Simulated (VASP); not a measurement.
**GeH4: relaxation of the atoms with PBE**

System: GeH4, in a box.

```
Ge H
1.0
    12.00000    0.00000    0.00000
     0.00000   12.50000    0.00000
     0.00000    0.00000   13.00000
Ge H
1 4
Direct
  0.50000 0.50000 0.50000
  0.57361 0.57067 0.56795
  0.57361 0.42933 0.43205
  0.42639 0.57067 0.43205
  0.42639 0.42933 0.56795
```

| Quantity | Value |
| --- | --- |
| Program | VASP 6.6.1 |
| Task | relaxation of the atoms |
| Functional | PBE |
| Potentials or basis | VASP PAW PBE potentials, release 64 (Ge_d, H) |
| Cutoff | 450 eV |
| k mesh | 1 × 1 × 1 |
| Occupations | gaussian, width 0.05 eV |
| Spin | no spin polarisation |
| Dipole correction | no |
| Further INCAR settings | ALGO = Normal; EDIFF = 1e-07; NELMDL = -8; IBRION = 2; EDIFFG = -0.005; NSW = 80 |

* Energy gained by relaxing: 0.1 meV/atom
* Ionic steps: 3
* Gap between the frontier levels: 7.48 eV

The path:
```csv
step,energy change (eV),largest force (eV/Å),pressure (GPa)
1,0.0000,0.0497,-0.01
2,-0.0003,0.0108,-0.01
3,-0.0003,0.0009,-0.01
```

Final structure:
```cif
data_structure
_symmetry_space_group_name_H-M 'P 1'
_symmetry_Int_Tables_number 1
_cell_length_a 12.0000
_cell_length_b 12.5000
_cell_length_c 13.0000
_cell_angle_alpha 90.000
_cell_angle_beta 90.000
_cell_angle_gamma 90.000
_cell_volume 1950.00
loop_
_atom_site_label
_atom_site_type_symbol
_atom_site_fract_x
_atom_site_fract_y
_atom_site_fract_z
_atom_site_occupancy
Ge1 Ge 0.50000 0.50000 0.50000 1
H1 H 0.57376 0.57081 0.56809 1
H2 H 0.57376 0.42919 0.43191 1
H3 H 0.42624 0.57081 0.43191 1
H4 H 0.42624 0.42919 0.56809 1
```

Levels at points of the mesh, in eV from the valence-band top:
| k point | band 7 | band 8 | band 9 | band 10 | band 11 | band 12 |
| --- | --- | --- | --- | --- | --- | --- |
| (0.00, 0.00, 0.00) | 0.00 | 0.00 | 0.00 | 7.48 | 8.50 | 8.51 |

Wall time 7.3 min on 1 thread of Intel Xeon 8481C, on a shared host, peak memory 1.2 GiB.
